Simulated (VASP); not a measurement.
# Bi (R-3m) in VASP: further runs

Runs on Bi. Level: PBEsol. Tasks: single point.

Program: VASP 6.6.1. These are calculated values, not measurements. Logs are shortened: lines on timing, memory, paths and dates and some standing lists are left out, and cuts for length are marked.

## (1) The cell of the first run

The structure is trigonal, space group R-3m (No. 166). Conventional cell: a = 4.410 Å, b = 4.410 Å, c = 11.506 Å, α = 90.00°, β = 90.00°, γ = 120.00°. Within 3.9 Å of Bi (site symmetry 3m) lie 6 Bi at 2.98 to 3.42 Å.

## (2) Single point, PBEsol (strain -0.030 along x and y, -0.030 along z)

Input file INCAR:

```
PREC = Accurate
ENCUT = 520
EDIFF = 1E-6
ISMEAR = 0
SIGMA = 0.15
LREAL = False
LASPH = True
NELM = 100
ALGO = Fast
ISIF = 2
LWAVE = False
LCHARG = True
GGA = PS
LELF = True
LVHAR = True
NBANDS = 22
```

Input file KPOINTS:

```
regular mesh
0
Gamma
  12 12 12
```

Input file POSCAR:

```
Bi
1.0
    2.2048096880      1.2729474669      3.8353800000
   -2.2048096880      1.2729474669      3.8353800000
    0.0000000000     -2.5458949338      3.8353800000
Bi
2
Direct
    0.2338900000      0.2338900000      0.2338900000
    0.7661100000      0.7661100000      0.7661100000
```

Potentials or basis: VASP PAW PBE potentials, release 64 (Bi_d).

Started as:

```console
> cat potpaw_PBE.64/Bi_d/POTCAR > POTCAR
> mpirun -np 1 vasp_std > vasp.out
```

OUTCAR:

```text
PREC = Accurate
   ENCUT = 520
   EDIFF = 1E-6
   ISMEAR = 0
   LREAL = False
   LASPH = True
   NELM = 100
   ISIF = 2
   GGA = PS

 ion  position               nearest neighbor table
   1  0.234  0.234  0.234-   2 2.98   2 2.98   2 2.98   2 3.42   2 3.42   2 3.42
   2  0.766  0.766  0.766-   1 2.98   1 2.98   1 2.98   1 3.42   1 3.42   1 3.42

  LATTYP: Found a trigonal (rhomboedric) cell.
 ALAT       =     4.6034466173
 COS(alpha) =     0.5412184017

  Lattice vectors:

 A1 = (   2.2048096880,   1.2729474669,   3.8353800000)
 A2 = (  -2.2048096880,   1.2729474669,   3.8353800000)
 A3 = (   0.0000000000,  -2.5458949338,   3.8353800000)

Analysis of symmetry for initial positions (statically):
=====================================================================
 Subroutine PRICEL returns:
 Original cell was already a primitive cell.

 Routine SETGRP: Setting up the symmetry group for a
 trigonal (rhombohedral) supercell.

 Subroutine GETGRP returns: Found 12 space group operations
 (whereof 12 operations were pure point group operations)
 out of a pool of 12 trial point group operations.

The static configuration has the point symmetry D_3d.

Analysis of symmetry for dynamics (positions and initial velocities):
=====================================================================
 Subroutine PRICEL returns:
 Original cell was already a primitive cell.

 Routine SETGRP: Setting up the symmetry group for a
 trigonal (rhombohedral) supercell.

 Subroutine GETGRP returns: Found 12 space group operations
 (whereof 12 operations were pure point group operations)
 out of a pool of 12 trial point group operations.

The dynamic configuration has the point symmetry D_3d.

 Subroutine INISYM returns: Found 12 space group operations
 (whereof 12 operations are pure point group operations),
 and found     1 'primitive' translations

----------------------------------------------------------------------------------------

                                     Primitive cell

  volume of cell :      64.5864

  direct lattice vectors                    reciprocal lattice vectors
     2.204809688  1.272947467  3.835380000     0.226776943  0.130929729  0.086910119
    -2.204809688  1.272947467  3.835380000    -0.226776943  0.130929729  0.086910119
     0.000000000 -2.545894934  3.835380000     0.000000000 -0.261859458  0.086910119

  length of vectors
[... 78 lines left out ...]
   LSORBIT =      F    spin-orbit coupling
   LASPH  =      T    aspherical Exc in radial PAW
   ENCUT  =  520.0 eV  38.22 Ry    6.18 a.u.   8.56  8.56  8.56*2*pi/ulx,y,z
   NELM   =    100;   NELMIN=  2; NELMDL= -5     # of ELM steps
   EDIFF  = 0.1E-05   stopping-criterion for ELM
   LREAL  =      F    real-space projection
   EDIFFG = 0.1E-04   stopping-criterion for IOM
   NSW    =      0    number of steps for IOM
   IBRION =     -1    ionic relax: 0-MD 1-quasi-New 2-CG
   NFREE  =      0    steps in history (QN), initial steepest desc. (CG)
   ISIF   =      2    stress and relaxation
   ISYM   =      2    0-nonsym 1-usesym 2-fastsym
   POTIM  = 0.5000    time-step for ionic-motion
   TEBEG  =    0.0;   TEEND  =   0.0 temperature during run
   PSTRESS=    0.0 pullay stress
   NELECT =      30.0000    total number of electrons
   NUPDOWN=      -1.0000    fix difference up-down
   EMIN   =  10.00;   EMAX   =-10.00  energy-range for DOS
   EFERMI =   0.00;   METHOD = LEGACY
   ISMEAR =     0;   SIGMA  =   0.15  broadening in eV -4-tet -1-fermi 0-gaus
   EFERMI_NEDOS =   21; number of points for ismear=-14 and -15
   IALGO  =     68    algorithm
   IMIX   =      4    mixing-type and parameters
     AMIX     =   0.40;   BMIX     =  1.00
     AMIX_MAG =   1.60;   BMIX_MAG =  1.00
  volume/ion in A,a.u.               =      32.29       217.93
  Fermi-wavevector in a.u.,A,eV,Ry     =   1.267851  2.395891 21.870628  1.607446
  Thomas-Fermi vector in A             =   2.400977
   LORBIT       =      0    0 simple, 1 ext, 2 COOP (PROOUT), +10 PAW based schemes
   GGA     = PS    functional components
   LHFCALC =     F    Hartree Fock is set to
   AEXX    =    0.0000 exact exchange contribution
   IVDW    =     0    specifies the selected vdW correction
   LEPSILON=     F    determine dielectric tensor
   LRPA    =     F    only Hartree local field effects (RPA)
 non-spin polarized calculation
 RMM-DIIS sequential band-by-band and
 Gauss-broadening in eV      SIGMA  =   0.15
  energy-cutoff  :      520.00
  volume of cell :       64.59
 maximum number of plane-waves:      1757
 NGX is ok and might be reduce to    36

 number of electron      29.9999998 magnetization

 Free energy of the ion-electron system (eV)
  ---------------------------------------------------
  ext. energy  EPLUGINS =         0.00000000
  ---------------------------------------------------
  free energy    TOTEN  =        -8.52891279 eV

  energy without entropy =       -8.52663954  energy(sigma->0) =       -8.52777617

 E-fermi :   7.2469     XC(G=0): -10.0988

 val. band max:        7.1881154237   @ k =  -0.4167   0.5000   0.4167
 cond. band min:       7.2587826283   @ k =   0.4167   0.0833   0.0833
 fundamental gap:      0.0706672045
 Fermi energy:         7.2469282318

 k-point     1 :       0.0000    0.0000    0.0000
  band No.  band energies     occupation
      1     -15.8305      2.00000
      2     -15.8305      2.00000
      3     -15.6339      2.00000
      4     -15.6339      2.00000
      5     -15.6115      2.00000
      6     -15.3844      2.00000
[... 589 lines left out ...]
     21      15.3002      0.00000
     22      17.5274      0.00000

 [... further k-points ...]

------------------------ aborting loop because EDIFF is reached ----------------------------------------

  FORCE on cell =-STRESS in cart. coord.  units (eV):
  Direction    XX          YY          ZZ          XY          YZ          ZX
  --------------------------------------------------------------------------------------
  -------------------------------------------------------------------------------------
  Total        1.9370953      1.9370953      1.6409599      0.0000000     -0.0000000      0.0000000
  in kB       48.0529811     48.0529811     40.7068329      0.0000000     -0.0000000      0.0000000
  external PRESSURE =      45.6042651 kB  Pullay stress =       0.0000000 kB

 VOLUME and BASIS-vectors are now :
 -----------------------------------------------------------------------------
  energy-cutoff  :      520.00
  volume of cell :       64.59
      direct lattice vectors                 reciprocal lattice vectors
     2.204809688  1.272947467  3.835380000     0.226776943  0.130929729  0.086910119
    -2.204809688  1.272947467  3.835380000    -0.226776943  0.130929729  0.086910119
     0.000000000 -2.545894934  3.835380000     0.000000000 -0.261859458  0.086910119

 POSITION                                       TOTAL-FORCE (eV/Angst)
 -----------------------------------------------------------------------------------
      0.00000      0.00000      2.69117         0.000000      0.000000      0.596129
      0.00000      0.00000      8.81497         0.000000     -0.000000     -0.596129
 -----------------------------------------------------------------------------------
    total drift:                                0.000000     -0.000000      0.000000

  FREE ENERGIE OF THE ION-ELECTRON SYSTEM (eV)
  ---------------------------------------------------
  free  energy   TOTEN  =        -8.5289127944 eV

  energy  without entropy=       -8.5266395403  energy(sigma->0) =       -8.52777617
```

stdout:

```text
POSCAR found type information on POSCAR Bi
 POSCAR found :  1 types and       2 ions
 scaLAPACK will be used
 -----------------------------------------------------------------------------
|                                                                             |
|                                                                             |
|     You enforced a specific xc type in the INCAR file but a different       |
|     I HOPE YOU KNOW WHAT YOU ARE DOING!                                     |
|                                                                             |
 -----------------------------------------------------------------------------

 LDA part: xc-table for (Slater+PW92), standard interpolation
 POSCAR, INCAR and KPOINTS ok, starting setup
 FFT: planning ... GRIDC
 FFT: planning ... GRID_SOFT
 FFT: planning ... GRID
 WAVECAR not read
 entering main loop
WARNING in EDDRMM: call to ZHEGV failed, returncode =   8  4     22
WARNING in EDDRMM: call to ZHEGV failed, returncode =   8  4     22
```

Run time: 3.7 min. Hardware: 1 thread of Intel Xeon Platinum 8259CL at 2.50GHz (Skylake/Cascade Lake), shared host; peak memory 0.35 GiB.

What came out:

| Quantity | Value |
| --- | --- |
| Free energy | -8.5289 eV |
| Pressure | 4.6 GPa |
| Largest force | 0.596 eV/Å |
| Band gap on the k mesh | zero (bands 15 and 16 overlap by 0.21 eV) |

Forces on the atoms (eV/Å):
```
Bi   0.000  0.000  0.596
Bi   0.000  0.000 -0.596
```

Levels at points of the mesh, in eV from the Fermi level:
| k point | band 11 | band 12 | band 13 | band 14 | band 15 | band 16 | band 17 | band 18 | band 19 | band 20 |
| --- | --- | --- | --- | --- | --- | --- | --- | --- | --- | --- |
| (0.00, 0.00, 0.00) | -13.77 | -7.15 | -1.71 | -1.39 | -1.39 | 2.55 | 3.09 | 3.09 | 5.61 | 5.75 |
| (0.50, 0.00, 0.00) | -11.58 | -10.86 | -1.50 | -1.37 | -0.35 | -0.27 | 0.43 | 0.98 | 7.52 | 8.70 |
| (0.50, 0.50, 0.00) | -11.63 | -9.54 | -5.26 | -3.43 | -3.29 | 2.10 | 5.37 | 5.80 | 7.53 | 9.75 |
| (0.50, 0.50, 0.50) | -12.37 | -10.20 | -0.98 | -0.72 | -0.72 | 0.61 | 0.61 | 0.85 | 7.09 | 9.13 |

Caveat: the cell differs from its parent crystal (strain -0.030 along x and y, -0.030 along z); the cell stands under pressure; the PAW data sets were made with another functional, which shifts forces and pressure a little; spin-orbit coupling is left out, which moves the levels of the heavy elements.

## (3) Single point, PBEsol (strain -0.030 along x and y, +0.000 along z)

Edit INCAR of step 2 so:

```diff
@@ -11,6 +11,4 @@
 LWAVE = False
-LCHARG = True
+LCHARG = False
 GGA = PS
-LELF = True
-LVHAR = True
 NBANDS = 22
```

KPOINTS is that of step 2.

Input file POSCAR:

```
Bi
1.0
    2.2048096880      1.2729474669      3.9540000000
   -2.2048096880      1.2729474669      3.9540000000
    0.0000000000     -2.5458949338      3.9540000000
Bi
2
Direct
    0.2338900000      0.2338900000      0.2338900000
    0.7661100000      0.7661100000      0.7661100000
```

Potentials or basis: VASP PAW PBE potentials, release 64 (Bi_d).

Started as:

```console
> cat potpaw_PBE.64/Bi_d/POTCAR > POTCAR
> mpirun -np 1 vasp_std > vasp.out
```

It took 3.5 min on 1 thread of Intel Xeon Platinum 8259CL at 2.50GHz (Skylake/Cascade Lake), shared host; peak memory 0.36 GiB.

It converged, with:

* Free energy: -8.5672 eV
* Pressure: 2.8 GPa
* Largest force: 0.399 eV/Å
* Band gap on the k mesh: zero (bands 15 and 16 overlap by 0.32 eV)

Forces on the atoms (eV/Å):
```
Bi   0.000  0.000  0.399
Bi   0.000  0.000 -0.399
```

Stress tensor (GPa, compression positive):
```
3.21 0.00 0.00
0.00 3.21 0.00
0.00 0.00 1.95
```

Levels at points of the mesh, in eV from the Fermi level:
| k point | band 12 | band 13 | band 14 | band 15 | band 16 | band 17 | band 18 | band 19 |
| --- | --- | --- | --- | --- | --- | --- | --- | --- |
| (0.00, 0.00, 0.00) | -7.33 | -1.87 | -1.24 | -1.24 | 2.49 | 3.00 | 3.00 | 5.53 |
| (0.50, 0.00, 0.00) | -10.74 | -1.66 | -1.33 | -0.35 | -0.31 | 0.32 | 1.01 | 7.19 |
| (0.50, 0.50, 0.00) | -9.55 | -5.09 | -3.40 | -3.08 | 2.16 | 5.11 | 5.63 | 7.09 |
| (0.50, 0.50, 0.50) | -10.15 | -0.85 | -0.60 | -0.60 | 0.75 | 0.75 | 0.91 | 6.86 |

Caveat: the cell differs from its parent crystal (strain -0.030 along x and y, +0.000 along z); the PAW data sets were made with another functional, which shifts forces and pressure a little; spin-orbit coupling is left out, which moves the levels of the heavy elements.

## (4) Single point, PBEsol (strain -0.015 along x and y, -0.015 along z)

Input file INCAR:

```
SYSTEM = Bi
  PREC = Accurate
  ENCUT = 520
  EDIFF = 1E-6
  ISMEAR = 0
  SIGMA = 0.15
  LREAL = .FALSE.
  LASPH = .TRUE.
  NELM = 60
  ALGO = Fast
  ISIF = 2
  LWAVE = .FALSE.
  LCHARG = .FALSE.
  GGA = PS
  NBANDS = 22
```

Input file KPOINTS:

```
Automatic mesh
0
G
  12 12 12
  0 0 0
```

Input file POSCAR:

```
Bi
1.0
    2.2389046832      1.2926322216      3.8946900000
   -2.2389046832      1.2926322216      3.8946900000
    0.0000000000     -2.5852644431      3.8946900000
Bi
2
Direct
    0.2338900000      0.2338900000      0.2338900000
    0.7661100000      0.7661100000      0.7661100000
```

Potentials or basis: VASP PAW PBE potentials, release 64 (Bi_d).

Started as:

```console
> cat potpaw_PBE.64/Bi_d/POTCAR > POTCAR
> mpirun -np 1 vasp_std > vasp.out
```

OUTCAR:

```text
SYSTEM = Bi
   PREC = Accurate
   ENCUT = 520
   EDIFF = 1E-6
   ISMEAR = 0
   LREAL = .FALSE.
   LASPH = .TRUE.
   NELM = 60
   ISIF = 2
   GGA = PS

 ion  position               nearest neighbor table
   1  0.234  0.234  0.234-   2 3.03   2 3.03   2 3.03   2 3.48   2 3.48   2 3.48
   2  0.766  0.766  0.766-   1 3.03   1 3.03   1 3.03   1 3.48   1 3.48   1 3.48

  LATTYP: Found a trigonal (rhomboedric) cell.
 ALAT       =     4.6746339361
 COS(alpha) =     0.5412184017

  Lattice vectors:

 A1 = (   2.2389046832,   1.2926322216,   3.8946900000)
 A2 = (  -2.2389046832,   1.2926322216,   3.8946900000)
 A3 = (   0.0000000000,  -2.5852644431,   3.8946900000)

Analysis of symmetry for initial positions (statically):
=====================================================================
 Subroutine PRICEL returns:
 Original cell was already a primitive cell.

 Routine SETGRP: Setting up the symmetry group for a
 trigonal (rhombohedral) supercell.

 Subroutine GETGRP returns: Found 12 space group operations
 (whereof 12 operations were pure point group operations)
 out of a pool of 12 trial point group operations.

[... 159 lines left out ...]
  free energy    TOTEN  =        -8.58855079 eV

  energy without entropy =       -8.58623925  energy(sigma->0) =       -8.58739502

 E-fermi :   6.6577     XC(G=0):  -9.8824

 val. band max:        6.6531143932   @ k =   0.4167   0.0833   0.0833
 cond. band min:       6.7003937578   @ k =   0.4167  -0.0000  -0.0000
 fundamental gap:      0.0472793646
 Fermi energy:         6.6577163286

 k-point     1 :       0.0000    0.0000    0.0000
  band No.  band energies     occupation
      1     -16.2964      2.00000
      2     -16.2964      2.00000
      3     -16.1243      2.00000
      4     -16.1243      2.00000
      5     -16.1049      2.00000
      6     -15.9103      2.00000
[... 589 lines left out ...]
     21      14.6619      0.00000
     22      16.7988      0.00000

 [... further k-points ...]

------------------------ aborting loop because EDIFF is reached ----------------------------------------

  FORCE on cell =-STRESS in cart. coord.  units (eV):
  Direction    XX          YY          ZZ          XY          YZ          ZX
  --------------------------------------------------------------------------------------
  -------------------------------------------------------------------------------------
  Total        0.7473007      0.7473007      0.6427827      0.0000000      0.0000000      0.0000000
  in kB       17.7039946     17.7039946     15.2278995      0.0000000      0.0000000      0.0000000
  external PRESSURE =      16.8786296 kB  Pullay stress =       0.0000000 kB

 VOLUME and BASIS-vectors are now :
 -----------------------------------------------------------------------------
  energy-cutoff  :      520.00
  volume of cell :       67.63
      direct lattice vectors                 reciprocal lattice vectors
     2.238904683  1.292632222  3.894690000     0.223323487  0.128935875  0.085586615
    -2.238904683  1.292632222  3.894690000    -0.223323487  0.128935875  0.085586615
     0.000000000 -2.585264443  3.894690000     0.000000000 -0.257871750  0.085586615

 POSITION                                       TOTAL-FORCE (eV/Angst)
 -----------------------------------------------------------------------------------
      0.00000      0.00000      2.73279         0.000000      0.000000      0.350046
      0.00000      0.00000      8.95128         0.000000     -0.000000     -0.350046
 -----------------------------------------------------------------------------------
    total drift:                                0.000000     -0.000000      0.000000

  FREE ENERGIE OF THE ION-ELECTRON SYSTEM (eV)
  ---------------------------------------------------
  free  energy   TOTEN  =        -8.5885507854 eV

  energy  without entropy=       -8.5862392533  energy(sigma->0) =       -8.58739502
```

Run time: 3.5 min. Hardware: 1 thread of Intel Xeon Platinum 8259CL at 2.50GHz (Skylake/Cascade Lake), shared host; peak memory 0.36 GiB.

Results:

```
Free energy            : -8.5886 eV
Pressure               : 1.7 GPa
Largest force          : 0.350 eV/Å
Band gap on the k mesh : zero (bands 15 and 16 overlap by 0.22 eV)
```

Forces in eV/Å, atoms in the order of the input:
```
Bi   0.000  0.000  0.350
Bi   0.000  0.000 -0.350
```

Stress tensor (GPa, compression positive):
```
1.77 0.00 0.00
0.00 1.77 0.00
0.00 0.00 1.52
```

Caveat: the cell differs from its parent crystal (strain -0.015 along x and y, -0.015 along z); the PAW data sets were made with another functional, which shifts forces and pressure a little; spin-orbit coupling is left out, which moves the levels of the heavy elements.

## (5) The runs side by side

| cell | gap on the mesh (eV) | pressure (GPa) | largest force (eV/Å) |
| --- | --- | --- | --- |
| a = 4.603 Å, angles 57.2°, 2 atoms | none | 4.6 | 0.60 |
| a = 4.703 Å, angles 55.9°, 2 atoms | none | 2.8 | 0.40 |
| a = 4.675 Å, angles 57.2°, 2 atoms | none | 1.7 | 0.35 |

Alike in all rows: task single point; level PBEsol; potentials or basis VASP PAW PBE potentials, release 64 (Bi_d); no spin polarisation; k mesh 12 × 12 × 12; cutoff (eV) 520; smearing gaussian 0.15 eV.

Caveats: the PAW data sets were made with another functional, which shifts forces and pressure a little; spin-orbit coupling is left out, which moves the levels of the heavy elements; the cell stands under pressure (at least some runs).

Absolute energies hang on the potentials; compare differences alone.

The gap in the log of VASP goes by the Fermi energy; the results here count the filled bands.